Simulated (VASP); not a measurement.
Wanted: the native input for a VASP 6.6.1 run.

```
Task                   : single point
Functional             : PBEsol
Potentials or basis    : VASP PAW PBE potentials, release 64 (Ac, S)
Cutoff                 : 520 eV
k mesh                 : 10 × 10 × 10
Occupations            : gaussian, width 0.05 eV
Spin                   : no spin polarisation
Dipole correction      : no
Further INCAR settings : ALGO = Normal; EDIFF = 1e-06; NBANDS = 16
```

The structure of AcS lies in POSCAR:

```
AcS
1.0
    3.7295828571      0.0000000000      0.0000000000
    0.0000000000      3.7295828571      0.0000000000
    0.0000000000      0.0000000000      3.7295828571
Ac S
1 1
Direct
    0.0000000000      0.0000000000      0.0000000000
    0.5000000000      0.5000000000      0.5000000000
```

The input as run:

INCAR

```
SYSTEM = AcS
PREC     = Accurate       ! precision mode
ENCUT    = 520            ! plane-wave cutoff, eV
EDIFF    = 1E-6           ! SCF threshold, eV
ISMEAR   = 0              ! smearing method
SIGMA    = 0.05           ! smearing width, eV
LREAL    = .False.        ! projectors in reciprocal space
LASPH    = .True.         ! aspherical terms in the spheres
NELM     = 100            ! most SCF steps
ALGO     = Normal         ! electronic algorithm
ISIF     = 2              ! what is computed and relaxed
LWAVE    = .False.        ! write WAVECAR
LCHARG   = .False.        ! write CHGCAR
GGA      = PS             ! functional
NBANDS   = 16             ! bands
```

KPOINTS

```
regular mesh
0
Gamma
  10 10 10
  0 0 0
```

Potentials or basis: VASP PAW PBE potentials, release 64 (Ac, S).

Command:

```sh
$ cat potpaw_PBE.64/Ac/POTCAR potpaw_PBE.64/S/POTCAR > POTCAR
$ mpirun -np 1 vasp_std > vasp.out
```

It gave:

```json
{
  "Pressure": "-4.3 GPa",
  "Band gap on the k mesh": "zero (an odd number of electrons rules out a gap without spin polarisation)"
}
```

Caveat: the cell stands under tension; the PAW data sets were made with another functional, which shifts forces and pressure a little; spin-orbit coupling is left out, which moves the levels of the heavy elements; an odd number of electrons without spin polarisation forces a metal; a magnetic or distorted state may lie lower.

It took 16 s on 1 thread of Intel(R) Xeon(R) 6975P-C (Granite Rapids), with other jobs on the host, peak memory 0.2 GiB.
